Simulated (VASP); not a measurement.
# BiC2 (I4_1/amd) in VASP: single point with PBE

Aim: the single point of BiC2 with PBE.

All numbers are computed with VASP 6.6.1; they aren't measurements. Logs are shortened: lines on timing, memory, paths and dates and some standing lists are left out, and cuts for length are marked.

**1. The cell of the first run**

Symmetry: I4_1/amd, No. 141, tetragonal system. Conventional cell: a = 4.248 Å, b = 4.248 Å, c = 10.187 Å, α = 90.00°, β = 90.00°, γ = 90.00°. Within 3.9 Å of Bi (site symmetry -4m2) lie 16 C at 2.84 to 3.84 Å and 4 Bi at 3.32 Å. C (site symmetry 2mm) has 1 C at 1.31 Å within 1.8 Å.

**2. Single point, PBE**

INCAR reads:

```
ALGO = Normal
EDIFF = 1E-6
ENCUT = 520
GGA = PE
ISIF = 2
ISMEAR = 0
LASPH = True
LCHARG = False
LREAL = False
LWAVE = False
NBANDS = 32
NELM = 80
PREC = Accurate
SIGMA = 0.1
```

KPOINTS reads:

```
k-points
0
Gamma
  12 12 12
```

POSCAR reads:

```
BiC2
1.0
   -2.1239643768      2.1239643768      5.0933279635
    2.1239643768     -2.1239643768      5.0933279635
    2.1239643768      2.1239643768     -5.0933279635
Bi C
2 4
Direct
    0.0000000000      0.0000000000      0.0000000000
    0.7500000000      0.2500000000      0.5000000000
    0.4355559436      0.4355559436      0.0000000000
    0.1855559436      0.6855559436      0.5000000000
    0.3144440564      0.8144440564      0.5000000000
    0.5644440564      0.5644440564      0.0000000000
```

Potentials or basis: VASP PAW PBE potentials, release 64 (Bi_d, C).

On the command line:

```console
cat potpaw_PBE.64/Bi_d/POTCAR potpaw_PBE.64/C/POTCAR > POTCAR
mpirun -np 1 vasp_std > vasp.out
```

OUTCAR:

```text
EDIFF = 1E-6
   ENCUT = 520
   GGA = PE
   ISIF = 2
   ISMEAR = 0
   LASPH = True
   LREAL = False
   NELM = 80
   PREC = Accurate

 ion  position               nearest neighbor table
   1  0.000  0.000  0.000-   4 2.84   5 2.84   4 2.84   5 2.84   2 3.32   2 3.32   2 3.32   2 3.32

   2  0.750  0.250  0.500-   3 2.84   6 2.84   3 2.84   6 2.84   1 3.32   1 3.32   1 3.32   1 3.32

   3  0.436  0.436  0.000-   6 1.31   2 2.84   2 2.84
   4  0.186  0.686  0.500-   5 1.31   1 2.84   1 2.84
   5  0.314  0.814  0.500-   4 1.31   1 2.84   1 2.84
   6  0.564  0.564  0.000-   3 1.31   2 2.84   2 2.84

  LATTYP: Found a body centered tetragonal cell.
 ALAT       =     4.2479287536
 C/A-ratio  =     2.3980289025

  Lattice vectors:

 A1 = (  -2.1239643768,   2.1239643768,   5.0933279635)
 A2 = (   2.1239643768,  -2.1239643768,   5.0933279635)
 A3 = (   2.1239643768,   2.1239643768,  -5.0933279635)

Analysis of symmetry for initial positions (statically):
=====================================================================
 Subroutine PRICEL returns:
 Original cell was already a primitive cell.

 Routine SETGRP: Setting up the symmetry group for a
 body centered tetragonal supercell.

 Subroutine GETGRP returns: Found 16 space group operations
 (whereof  8 operations were pure point group operations)
 out of a pool of 16 trial point group operations.

The static configuration has the point symmetry D_2d.
 The point group associated with its full space group is D_4h.

Analysis of symmetry for dynamics (positions and initial velocities):
=====================================================================
 Subroutine PRICEL returns:
 Original cell was already a primitive cell.

 Routine SETGRP: Setting up the symmetry group for a
 body centered tetragonal supercell.

 Subroutine GETGRP returns: Found 16 space group operations
 (whereof  8 operations were pure point group operations)
 out of a pool of 16 trial point group operations.

The dynamic configuration has the point symmetry D_2d.
 The point group associated with its full space group is D_4h.

 Subroutine INISYM returns: Found 16 space group operations
 (whereof  8 operations are pure point group operations),
 and found     1 'primitive' translations

----------------------------------------------------------------------------------------

[... 101 lines left out ...]
   LREAL  =      F    real-space projection
   EDIFFG = 0.1E-04   stopping-criterion for IOM
   NSW    =      0    number of steps for IOM
   IBRION =     -1    ionic relax: 0-MD 1-quasi-New 2-CG
   NFREE  =      0    steps in history (QN), initial steepest desc. (CG)
   ISIF   =      2    stress and relaxation
   ISYM   =      2    0-nonsym 1-usesym 2-fastsym
   POTIM  = 0.5000    time-step for ionic-motion
   TEBEG  =    0.0;   TEEND  =   0.0 temperature during run
   PSTRESS=    0.0 pullay stress
   NELECT =      46.0000    total number of electrons
   NUPDOWN=      -1.0000    fix difference up-down
   EMIN   =  10.00;   EMAX   =-10.00  energy-range for DOS
   EFERMI =   0.00;   METHOD = LEGACY
   ISMEAR =     0;   SIGMA  =   0.10  broadening in eV -4-tet -1-fermi 0-gaus
   EFERMI_NEDOS =   21; number of points for ismear=-14 and -15
   IALGO  =     38    algorithm
   IMIX   =      4    mixing-type and parameters
     AMIX     =   0.40;   BMIX     =  1.00
     AMIX_MAG =   1.60;   BMIX_MAG =  1.00
  volume/ion in A,a.u.               =      15.32       103.37
  Fermi-wavevector in a.u.,A,eV,Ry     =   1.299797  2.456259 22.986653  1.689471
  Thomas-Fermi vector in A             =   2.431037
   LORBIT       =      0    0 simple, 1 ext, 2 COOP (PROOUT), +10 PAW based schemes
   GGA     = PE    functional components
   LHFCALC =     F    Hartree Fock is set to
   AEXX    =    0.0000 exact exchange contribution
   IVDW    =     0    specifies the selected vdW correction
   LEPSILON=     F    determine dielectric tensor
   LRPA    =     F    only Hartree local field effects (RPA)
 non-spin polarized calculation
 Gauss-broadening in eV      SIGMA  =   0.10
  energy-cutoff  :      520.00
  volume of cell :       91.91
 maximum number of plane-waves:      2492
 NGX is ok and might be reduce to    48

 number of electron      45.9999999 magnetization

 Free energy of the ion-electron system (eV)
  ---------------------------------------------------
  ext. energy  EPLUGINS =         0.00000000
  ---------------------------------------------------
  free energy    TOTEN  =       -33.20174638 eV

  energy without entropy =      -33.19012050  energy(sigma->0) =      -33.19593344

 E-fermi :   7.3596     XC(G=0): -10.9272

 val. band max:        7.3575725198   @ k =  -0.1667   0.3333   0.0833
 cond. band min:       7.3608852007   @ k =  -0.1667  -0.1667   0.1667
 fundamental gap:      0.0033126809
 Fermi energy:         7.3596164588

 k-point     1 :       0.0000    0.0000    0.0000
  band No.  band energies     occupation
      1     -16.2606      2.00000
      2     -16.2606      2.00000
      3     -16.2584      2.00000
      4     -16.2411      2.00000
      5     -16.2252      2.00000
      6     -16.2156      2.00000
[... 829 lines left out ...]
     31      13.0030      0.00000
     32      13.6286      0.00000

 [... further k-points ...]

------------------------ aborting loop because EDIFF is reached ----------------------------------------

  FORCE on cell =-STRESS in cart. coord.  units (eV):
  Direction    XX          YY          ZZ          XY          YZ          ZX
  --------------------------------------------------------------------------------------
  -------------------------------------------------------------------------------------
  Total       -0.0171655     -0.0171655      0.1927832      0.0000000      0.0000000      0.0000000
  in kB       -0.2992333     -0.2992333      3.3606524      0.0000000      0.0000000      0.0000000
  external PRESSURE =       0.9207286 kB  Pullay stress =       0.0000000 kB

 VOLUME and BASIS-vectors are now :
 -----------------------------------------------------------------------------
  energy-cutoff  :      520.00
  volume of cell :       91.91
      direct lattice vectors                 reciprocal lattice vectors
    -2.123964377  2.123964377  5.093327964     0.000000000  0.235408845  0.098167643
     2.123964377 -2.123964377  5.093327964     0.235408845  0.000000000  0.098167643
     2.123964377  2.123964377 -5.093327964     0.235408845  0.235408845  0.000000000

 POSITION                                       TOTAL-FORCE (eV/Angst)
 -----------------------------------------------------------------------------------
      0.00000      0.00000      0.00000         0.000000      0.000000      0.000000
      0.00000      2.12396      2.54666         0.000000      0.000000      0.000000
      0.00000      0.00000      4.43686         0.000000      0.000000     -0.096104
      2.12396      0.00000      1.89019        -0.000000     -0.000000     -0.096104
      2.12396      0.00000      3.20313         0.000000      0.000000      0.096104
      0.00000      0.00000      5.74980        -0.000000     -0.000000      0.096104
 -----------------------------------------------------------------------------------
    total drift:                                0.000000     -0.000000      0.000000

  FREE ENERGIE OF THE ION-ELECTRON SYSTEM (eV)
  ---------------------------------------------------
  free  energy   TOTEN  =       -33.2017463785 eV

  energy  without entropy=      -33.1901205028  energy(sigma->0) =      -33.19593344
```

It took 13 min on 1 thread of Intel Xeon (Emerald Rapids), shared host; peak memory 0.59 GiB.

Results:

```yaml
Free_energy: -33.2017 eV
Pressure: 0.1 GPa
Largest_force: 0.096 eV/Å
Band_gap_on_the_k_mesh: zero (bands 23 and 24 overlap by 1.43 eV)
```

Forces on the atoms (eV/Å):
```
Bi   0.000  0.000  0.000
Bi   0.000  0.000  0.000
C    0.000  0.000 -0.096
C    0.000  0.000 -0.096
C    0.000  0.000  0.096
C    0.000  0.000  0.096
```

Levels at points of the mesh, in eV from the Fermi level:
| k point | band 19 | band 20 | band 21 | band 22 | band 23 | band 24 | band 25 | band 26 | band 27 | band 28 |
| --- | --- | --- | --- | --- | --- | --- | --- | --- | --- | --- |
| (0.00, 0.00, 0.00) | -4.19 | -3.59 | -2.61 | -1.80 | 0.05 | 0.40 | 0.40 | 3.43 | 3.43 | 4.14 |
| (0.50, 0.00, 0.00) | -3.12 | -2.96 | -2.03 | -1.88 | -0.38 | -0.18 | 0.44 | 0.52 | 2.29 | 3.44 |
| (0.50, 0.50, 0.00) | -4.04 | -4.04 | -1.10 | -1.10 | 0.33 | 0.33 | 2.42 | 2.42 | 3.35 | 3.35 |
| (0.50, 0.50, 0.50) | -2.13 | -2.13 | -2.13 | -2.13 | 0.77 | 0.77 | 1.77 | 1.77 | 2.33 | 2.33 |

Caveat: spin-orbit coupling is left out, which moves the levels of the heavy elements.
